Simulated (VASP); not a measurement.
# Co (Fm-3m) in VASP: further runs

The runs below take Co through single point, with HSE06.

Everything below comes from runs of VASP 6.6.1. Logs are shortened: lines on timing, memory, paths and dates and some standing lists are left out, and cuts for length are marked.

## 1. The cell of the first run

It takes space group Fm-3m (No. 225, cubic). Conventional cell: a = 3.461 Å, b = 3.461 Å, c = 3.461 Å, α = 90.00°, β = 90.00°, γ = 90.00°. Co (site symmetry m-3m) has 12 Co at 2.45 Å within 3.2 Å.

This isn't the form of Co at room conditions, which is hcp.

## 2. Single point, HSE06

POSCAR

```
Co
1.0
    0.0000000000      1.7307309391      1.7307309391
    1.7307309391      0.0000000000      1.7307309391
    1.7307309391      1.7307309391      0.0000000000
Co
1
Direct
    0.0000000000      0.0000000000      0.0000000000
```

INCAR.step1

```
SYSTEM = Co
PREC = Accurate ; ENCUT = 510
EDIFF = 1E-5 ; ISMEAR = -1
SIGMA = 0.1 ; LREAL = .False.
LASPH = .True. ; NELM = 120
ALGO = Normal ; ISIF = 2
LWAVE = .True. ; GGA = PE
NBANDS = 14 ; GGA_COMPAT = .False.
```

INCAR.step2

```
SYSTEM = Co
PREC = Accurate ; ENCUT = 510
EDIFF = 1E-6 ; ISMEAR = -1
SIGMA = 0.1 ; LREAL = .False.
LASPH = .True. ; NELM = 120
ALGO = Normal ; ISIF = 2
LWAVE = .False. ; LCHARG = .True.
GGA = PE ; LHFCALC = .True.
HFSCREEN = 0.2079 ; PRECFOCK = Normal
LELF = .True. ; LVHAR = .True.
ISTART = 1 ; NBANDS = 14
GGA_COMPAT = .False.
```

KPOINTS

```
regular mesh
0
Gamma
  6 6 6
  0 0 0
```

Potentials or basis: VASP PAW PBE potentials, release 64 (Co_sv).

Run with:

```
$ cat potpaw_PBE.64/Co_sv/POTCAR > POTCAR
$ cp INCAR.step1 INCAR
$ mpirun -np 1 vasp_std > vasp.out
$ cp INCAR.step2 INCAR
$ mpirun -np 1 vasp_std > vasp.out
```

OUTCAR:

```text
SYSTEM = Co
   PREC = Accurate
   ENCUT = 510
   EDIFF = 1E-6
   ISMEAR = -1
   LREAL = .False.
   LASPH = .True.
   NELM = 120
   ISIF = 2
   GGA = PE
   LHFCALC = .True.
   HFSCREEN = 0.2079
   PRECFOCK = Normal
   ISTART = 1

 ion  position               nearest neighbor table
   1  0.000  0.000  0.000-

  LATTYP: Found a face centered cubic cell.
 ALAT       =     3.4614618782

  Lattice vectors:

 A1 = (   0.0000000000,   1.7307309391,   1.7307309391)
 A2 = (   1.7307309391,   0.0000000000,   1.7307309391)
 A3 = (   1.7307309391,   1.7307309391,   0.0000000000)

Analysis of symmetry for initial positions (statically):
=====================================================================
 Subroutine PRICEL returns:
 Original cell was already a primitive cell.

 Routine SETGRP: Setting up the symmetry group for a
 face centered cubic supercell.

 Subroutine GETGRP returns: Found 48 space group operations
 (whereof 48 operations were pure point group operations)
 out of a pool of 48 trial point group operations.

The static configuration has the point symmetry O_h .

Analysis of symmetry for dynamics (positions and initial velocities):
=====================================================================
 Subroutine PRICEL returns:
 Original cell was already a primitive cell.

 Routine SETGRP: Setting up the symmetry group for a
 face centered cubic supercell.

 Subroutine GETGRP returns: Found 48 space group operations
 (whereof 48 operations were pure point group operations)
 out of a pool of 48 trial point group operations.

The dynamic configuration has the point symmetry O_h .

 Subroutine INISYM returns: Found 48 space group operations
 (whereof 48 operations are pure point group operations),
 and found     1 'primitive' translations

----------------------------------------------------------------------------------------

                                     Primitive cell

  volume of cell :      10.3686

  direct lattice vectors                    reciprocal lattice vectors
     0.000000000  1.730730939  1.730730939    -0.288895280  0.288895280  0.288895280
     1.730730939  0.000000000  1.730730939     0.288895280 -0.288895280  0.288895280
     1.730730939  1.730730939  0.000000000     0.288895280  0.288895280 -0.288895280

  length of vectors
     2.447623167  2.447623167  2.447623167     0.500381304  0.500381304  0.500381304

  position of ions in fractional coordinates (direct lattice)
     0.000000000  0.000000000  0.000000000

  ion indices of the primitive-cell ions
   primitive index   ion index
                 1           1

----------------------------------------------------------------------------------------

 KPOINTS: regular mesh

Automatic generation of k-mesh.
 Grid dimensions read from file:
 generate k-points for:    6    6    6

 Generating k-lattice:

  Cartesian coordinates                     Fractional coordinates (reciprocal lattice)
    -0.048149213  0.048149213  0.048149213     0.166666667  0.000000000  0.000000000
     0.048149213 -0.048149213  0.048149213     0.000000000  0.166666667  0.000000000
     0.048149213  0.048149213 -0.048149213     0.000000000  0.000000000  0.166666667

  Length of vectors
     0.083396884  0.083396884  0.083396884

  Shift w.r.t. Gamma in fractional coordinates (k-lattice)
     0.000000000  0.000000000  0.000000000

 Subroutine IBZKPT returns following result:
 ===========================================

 Found     16 irreducible k-points:

 Following reciprocal coordinates:
            Coordinates               Weight
  0.000000  0.000000  0.000000      1.000000
  0.166667  0.000000  0.000000      8.000000
  0.333333  0.000000  0.000000      8.000000
  0.500000  0.000000  0.000000      4.000000
  0.166667  0.166667  0.000000      6.000000
  0.333333  0.166667  0.000000     24.000000
[... 8 lines left out ...]
 -0.333333  0.333333  0.166667     24.000000
 -0.333333  0.500000  0.166667     12.000000
   k-points           NKPTS =     16   k-points in BZ     NKDIM =    216   number of bands    NBANDS=     14
   number of dos      NEDOS =    301   number of ions     NIONS =      1
   total plane-waves  NPLWV =   5832
   dimension x,y,z NGX =    18 NGY =   18 NGZ =   18
   dimension x,y,z NGXF=    36 NGYF=   36 NGZF=   36
   ions per type =               1
   NGX,Y,Z   is equivalent  to a cutoff of  12.23, 12.23, 12.23 a.u.
   NGXF,Y,Z  is equivalent  to a cutoff of  24.45, 24.45, 24.45 a.u.
 SYSTEM =  Co
   PREC   = accura    normal or accurate (medium, high low for compatibility)
   ISTART =      1    job   : 0-new  1-cont  2-samecut
   ICHARG =      0    charge: 1-file 2-atom 10-const
   ISPIN  =      1    spin polarized calculation?
   LNONCOLLINEAR =      F non collinear calculations
   LSORBIT =      F    spin-orbit coupling
   LASPH  =      T    aspherical Exc in radial PAW
   ENCUT  =  510.0 eV  37.48 Ry    6.12 a.u.   4.51  4.51  4.51*2*pi/ulx,y,z
[... 32 lines left out ...]
   NKREDZ  =     1    reduce k-point grid by
   AEXX    =    0.2500 exact exchange contribution
   HFSCREEN=    0.2079 screening length (either q_TF or 0.3 A-1)
   HFSCREENC=   0.2079 screening length for correlation (either q_TF or 0.3 A-1)
   ENCUTFOCK=  -1.0 apply spherical cutoff to Coloumb kernel
   IVDW    =     0    specifies the selected vdW correction
   LEPSILON=     F    determine dielectric tensor
   LRPA    =     F    only Hartree local field effects (RPA)
 non-spin polarized calculation
  energy-cutoff  :      510.00
  volume of cell :       10.37
 maximum number of plane-waves:       283
 NGX is ok and might be reduce to    18
  NGX = 14; NGY = 14; NGZ = 14

 number of electron      16.9999958 magnetization

 Free energy of the ion-electron system (eV)
  ---------------------------------------------------
  ext. energy  EPLUGINS =         0.00000000
  ---------------------------------------------------
  free energy    TOTEN  =        -8.08497899 eV

  energy without entropy =       -8.02218267  energy(sigma->0) =       -8.05358083

 E-fermi :  12.0534     XC(G=0): -11.4838

 val. band max:       12.0252142877   @ k =  -0.1667   0.1667   0.0000
 cond. band min:      12.1827624092   @ k =   0.5000   0.0000   0.0000
 fundamental gap:      0.1575481216
 Fermi energy:        12.0534346028

 k-point     1 :       0.0000    0.0000    0.0000
  band No.  band energies     occupation
      1     -88.5773      2.00000
      2     -49.9390      2.00000
      3     -49.9390      2.00000
      4     -49.9390      2.00000
      5       2.1332      2.00000
      6       9.8365      2.00000
      7       9.8365      2.00000
      8       9.8366      2.00000
      9      10.2244      2.00000
     10      10.2244      2.00000
     11      36.8217      0.00000
     12      42.1281      0.00000
     13      42.1281      0.00000
     14      42.1281      0.00000

 k-point     2 :       0.1667    0.0000    0.0000
  band No.  band energies     occupation
      1     -88.5575      2.00000
      2     -50.0563      2.00000
      3     -49.9552      2.00000
      4     -49.9552      2.00000
      5       3.3696      2.00000
      6       9.5200      2.00000
      7       9.8272      2.00000
      8       9.8272      2.00000
      9      10.5365      2.00000
     10      10.5365      2.00000
     11      33.4102      0.00000
     12      38.0317      0.00000
     13      41.2162      0.00000
     14      41.2162      0.00000

 k-point     3 :       0.3333    0.0000    0.0000
  band No.  band energies     occupation
      1     -88.5178      2.00000
      2     -50.2896      2.00000
      3     -49.9894      2.00000
      4     -49.9894      2.00000
      5       5.9084      2.00000
      6       9.3069      2.00000
      7       9.3070      2.00000
      8       9.8965      2.00000
      9      11.8260      1.81342
     10      11.8260      1.81338
     11      25.4361      0.00000
     12      36.3998      0.00000
     13      40.3039      0.00000
     14      40.3039      0.00000
[... 188 lines left out ...]
 k-point    15 :      -0.3333    0.3333    0.1667
  band No.  band energies     occupation
      1     -88.4785      2.00000
      2     -50.3006      2.00000
      3     -50.1857      2.00000
      4     -50.0720      2.00000
      5       7.4066      2.00000
      6       8.2863      2.00000
      7       9.3363      2.00000
      8      10.1102      2.00000
      9      12.9564      0.00024
     10      18.9118      0.00000
     11      21.2839      0.00000
     12      28.0008      0.00000
     13      29.2439      0.00000
     14      41.9289      0.00000

 k-point    16 :      -0.3333    0.5000    0.1667
  band No.  band energies     occupation
      1     -88.4721      2.00000
      2     -50.3138      2.00000
      3     -50.1777      2.00000
      4     -50.1142      2.00000
      5       6.6490      2.00000
      6       8.0035      2.00000
      7      10.3204      2.00000
      8      10.5367      2.00000
      9      13.4237      0.00000
     10      19.4771      0.00000
     11      24.1251      0.00000
     12      24.9477      0.00000
     13      26.7850      0.00000
     14      40.5063      0.00000

------------------------ aborting loop because EDIFF is reached ----------------------------------------

  FORCE on cell =-STRESS in cart. coord.  units (eV):
  Direction    XX          YY          ZZ          XY          YZ          ZX
  --------------------------------------------------------------------------------------
  -------------------------------------------------------------------------------------
  Total       -0.7576781     -0.7576781     -0.7576781      0.0000000      0.0000000      0.0000000
  in kB     -117.0783620   -117.0783620   -117.0783620      0.0000000      0.0000000      0.0000000
  external PRESSURE =    -117.0783620 kB  Pullay stress =       0.0000000 kB

 VOLUME and BASIS-vectors are now :
 -----------------------------------------------------------------------------
  energy-cutoff  :      510.00
  volume of cell :       10.37
      direct lattice vectors                 reciprocal lattice vectors
     0.000000000  1.730730939  1.730730939    -0.288895280  0.288895280  0.288895280
     1.730730939  0.000000000  1.730730939     0.288895280 -0.288895280  0.288895280
     1.730730939  1.730730939  0.000000000     0.288895280  0.288895280 -0.288895280

 POSITION                                       TOTAL-FORCE (eV/Angst)
 -----------------------------------------------------------------------------------
      0.00000      0.00000      0.00000         0.000000      0.000000     -0.000000
 -----------------------------------------------------------------------------------
    total drift:                               -0.000002     -0.000005     -0.000006

  FREE ENERGIE OF THE ION-ELECTRON SYSTEM (eV)
  ---------------------------------------------------
  free  energy   TOTEN  =        -8.0849789894 eV

  energy  without entropy=       -8.0221826722  energy(sigma->0) =       -8.05358083
```

It took 4.2 min on 1 thread of Intel Xeon 6975P-C (Granite Rapids), shared host; peak memory 0.21 GiB.

Results:

| Quantity | Value |
| --- | --- |
| Free energy | -8.0850 eV |
| Pressure | -11.7 GPa |
| Band gap on the k mesh | zero (an odd number of electrons rules out a gap without spin polarisation) |

Levels at points of the mesh, in eV from the Fermi level:
```tsv
k point	band 6	band 7	band 8	band 9	band 10	band 11
(0.00, 0.00, 0.00)	-2.22	-2.22	-2.22	-1.83	-1.83	24.77
(0.50, 0.00, 0.00)	-3.01	-3.01	0.13	0.54	0.54	8.68
(0.50, 0.50, 0.00)	-4.80	-0.80	1.33	1.33	3.35	11.92
```

Caveat: the k points lie up to 0.52 Å⁻¹ apart, too coarse for converged energies and pressures of a metal; the PAW data sets were made with another functional, which shifts forces and pressure a little; the run has no spin polarisation.

## 3. Single point, HSE06

This run uses another cell than the first one, of 9.44 Å³/atom.

POSCAR

```
Co
1.0
    0.0000000000      1.6777157252      1.6777157252
    1.6777157252      0.0000000000      1.6777157252
    1.6777157252      1.6777157252      0.0000000000
Co
1
Direct
    0.0000000000      0.0000000000      0.0000000000
```

INCAR.step1

```
SYSTEM = Co
PREC = Accurate
ENCUT = 510
EDIFF = 1E-5
ISMEAR = -1
SIGMA = 0.1
LREAL = .FALSE.
LASPH = .TRUE.
NELM = 120
ALGO = Normal
ISIF = 2
LWAVE = .TRUE.
LCHARG = .FALSE.
GGA = PE
NBANDS = 14
GGA_COMPAT = .FALSE.
```

INCAR.step2

```
SYSTEM = Co
PREC = Accurate
ENCUT = 510
EDIFF = 1E-6
ISMEAR = -1
SIGMA = 0.1
LREAL = .FALSE.
LASPH = .TRUE.
NELM = 120
ALGO = Normal
ISIF = 2
LWAVE = .FALSE.
LCHARG = .FALSE.
GGA = PE
LHFCALC = .TRUE.
HFSCREEN = 0.2079
PRECFOCK = Normal
ISTART = 1
NBANDS = 14
GGA_COMPAT = .FALSE.
```

KPOINTS

```
Automatic mesh
0
G
  6 6 6
  0 0 0
```

Potentials or basis: VASP PAW PBE potentials, release 64 (Co_sv).

Run with:

```
$ cat potpaw_PBE.64/Co_sv/POTCAR > POTCAR
$ cp INCAR.step1 INCAR
$ mpirun -np 1 vasp_std > vasp.out
$ cp INCAR.step2 INCAR
$ mpirun -np 1 vasp_std > vasp.out
```

Run time: 5.6 min. Hardware: 1 thread of Intel Xeon 6975P-C (Granite Rapids), shared host; peak memory 0.21 GiB.

It converged, with:

```yaml
Free_energy: -8.0637 eV
Pressure: 15.0 GPa
Band_gap_on_the_k_mesh: zero (an odd number of electrons rules out a gap without spin polarisation)
```

Levels at points of the mesh, in eV from the Fermi level:
| k point | band 5 | band 6 | band 7 | band 8 | band 9 | band 10 | band 11 | band 12 | band 13 |
| --- | --- | --- | --- | --- | --- | --- | --- | --- | --- |
| (0.00, 0.00, 0.00) | -10.57 | -2.52 | -2.52 | -2.52 | -1.85 | -1.85 | 25.56 | 31.58 | 31.58 |
| (0.50, 0.00, 0.00) | -6.13 | -3.27 | -3.27 | 0.03 | 0.63 | 0.63 | 9.60 | 24.16 | 29.63 |
| (0.50, 0.50, 0.00) | -6.84 | -5.45 | -0.68 | 1.45 | 1.45 | 3.55 | 12.99 | 18.17 | 18.17 |

Caveat: the k points lie up to 0.54 Å⁻¹ apart, too coarse for converged energies and pressures of a metal; the PAW data sets were made with another functional, which shifts forces and pressure a little; the run has no spin polarisation.

## 4. Single point, HSE06

This run uses another cell than the first one, of 10.06 Å³/atom.

POSCAR

```
Co
1.0
    0.0000000000      1.7134224700      1.7134224700
    1.7134224700      0.0000000000      1.7134224700
    1.7134224700      1.7134224700      0.0000000000
Co
1
Direct
    0.0000000000      0.0000000000      0.0000000000
```

INCAR.step1

```
ALGO = Normal ; EDIFF = 1E-5
ENCUT = 510 ; GGA = PE
GGA_COMPAT = False ; ISIF = 2
ISMEAR = -1 ; LASPH = True
LCHARG = False ; LREAL = False
LWAVE = True ; NBANDS = 14
NELM = 120 ; PREC = Accurate
SIGMA = 0.1
```

INCAR.step2

```
ALGO = Normal ; EDIFF = 1E-6
ENCUT = 510 ; GGA = PE
GGA_COMPAT = False ; HFSCREEN = 0.2079
ISIF = 2 ; ISMEAR = -1
ISTART = 1 ; LASPH = True
LCHARG = False ; LHFCALC = True
LREAL = False ; LWAVE = False
NBANDS = 14 ; NELM = 120
PREC = Accurate ; PRECFOCK = Normal
SIGMA = 0.1
```

KPOINTS

```
k-points
0
Gamma
  6 6 6
```

Run with:

```
$ cat potpaw_PBE.64/Co_sv/POTCAR > POTCAR
$ cp INCAR.step1 INCAR
$ mpirun -np 1 vasp_std > vasp.out
$ cp INCAR.step2 INCAR
$ mpirun -np 1 vasp_std > vasp.out
```

It took 9.6 min on 1 thread of Intel Xeon Platinum 8259CL at 2.50GHz (Skylake/Cascade Lake), shared host; peak memory 0.22 GiB.

Results (log left out):

| Quantity | Value |
| --- | --- |
| Free energy | -8.0947 eV |
| Pressure | -4.3 GPa |
| Band gap on the k mesh | zero (an odd number of electrons rules out a gap without spin polarisation) |

Levels at points of the mesh, in eV from the Fermi level:
```tsv
k point	band 5	band 6	band 7	band 8	band 9	band 10	band 11	band 12	band 13
(0.00, 0.00, 0.00)	-10.13	-2.31	-2.31	-2.31	-1.84	-1.84	25.03	30.56	30.56
(0.50, 0.00, 0.00)	-5.70	-3.09	-3.09	0.10	0.57	0.57	8.97	23.64	28.41
(0.50, 0.50, 0.00)	-6.37	-5.00	-0.77	1.37	1.37	3.41	12.25	17.46	17.46
```

Caveat: the k points lie up to 0.53 Å⁻¹ apart, too coarse for converged energies and pressures of a metal; the PAW data sets were made with another functional, which shifts forces and pressure a little; the run has no spin polarisation. Spin polarisation is off, so any magnetic state and its effect on volume and gap are missing.

## 5. Single point, HSE06

This run uses another cell than the first one, of 9.44 Å³/atom.

POSCAR

```
Co
1.0
    0.0000000000      1.6777157252      1.6777157252
    1.6777157252      0.0000000000      1.6777157252
    1.6777157252      1.6777157252      0.0000000000
Co
1
Direct
    0.0000000000      0.0000000000      0.0000000000
```

INCAR.step1

```
  ALGO = Normal
  EDIFF = 1E-5
  ENCUT = 510
  GGA = PE
  GGA_COMPAT = False
  ISIF = 2
  ISMEAR = -1
  LASPH = True
  LCHARG = False
  LREAL = False
  LWAVE = True
  NBANDS = 14
  NELM = 120
  PREC = Accurate
  SIGMA = 0.1
```

INCAR.step2

```
  ALGO = Normal
  EDIFF = 1E-6
  ENCUT = 510
  GGA = PE
  GGA_COMPAT = False
  HFSCREEN = 0.2079
  ISIF = 2
  ISMEAR = -1
  ISTART = 1
  LASPH = True
  LCHARG = False
  LHFCALC = True
  LREAL = False
  LWAVE = False
  NBANDS = 14
  NELM = 120
  PREC = Accurate
  PRECFOCK = Normal
  SIGMA = 0.1
```

KPOINTS is that of step 4.

Run with:

```
$ cat potpaw_PBE.64/Co_sv/POTCAR > POTCAR
$ cp INCAR.step1 INCAR
$ mpirun -np 1 vasp_std > vasp.out
$ cp INCAR.step2 INCAR
$ mpirun -np 1 vasp_std > vasp.out
```

Wall time 6.6 min (1 thread of Intel Xeon 6975P-C (Granite Rapids), shared host); peak memory 0.21 GiB.

The run converged. Its results:

- Free energy: -8.0637 eV
- Pressure: 15.0 GPa
- Band gap on the k mesh: zero (an odd number of electrons rules out a gap without spin polarisation)

Levels at points of the mesh, in eV from the Fermi level:
```
           k point  band 5  band 6  band 7  band 8  band 9  band 10  band 11  band 12
(0.00, 0.00, 0.00)  -10.57   -2.52   -2.52   -2.52   -1.85    -1.85    25.56    31.58
(0.50, 0.00, 0.00)   -6.13   -3.27   -3.27    0.03    0.63     0.63     9.60    24.16
(0.50, 0.50, 0.00)   -6.84   -5.45   -0.68    1.45    1.45     3.55    12.99    18.17
```

Caveat: the k points lie up to 0.54 Å⁻¹ apart, too coarse for converged energies and pressures of a metal; the PAW data sets were made with another functional, which shifts forces and pressure a little; the run has no spin polarisation. Spin polarisation is off, so any magnetic state and its effect on volume and gap are missing.

## 6. Summary

| cell | gap on the mesh (eV) | pressure (GPa) |
| --- | --- | --- |
| a = 2.448 Å, angles 60.0°, 1 atom | none | -11.7 |
| a = 2.373 Å, angles 60.0°, 1 atom | none | 15.0 |
| a = 2.423 Å, angles 60.0°, 1 atom | none | -4.3 |

Alike in all rows: task single point; level HSE06; potentials or basis VASP PAW PBE potentials, release 64 (Co_sv); no spin polarisation; k mesh 6 × 6 × 6; cutoff (eV) 510; smearing fermi-dirac 0.1 eV.

Caveats: all runs use coarse meshes; the PAW data sets were made with another functional, which shifts forces and pressure a little; the run has no spin polarisation.

Absolute energies hang on the potentials; compare differences alone.

The gap in the log of VASP goes by the Fermi energy; the results here count the filled bands.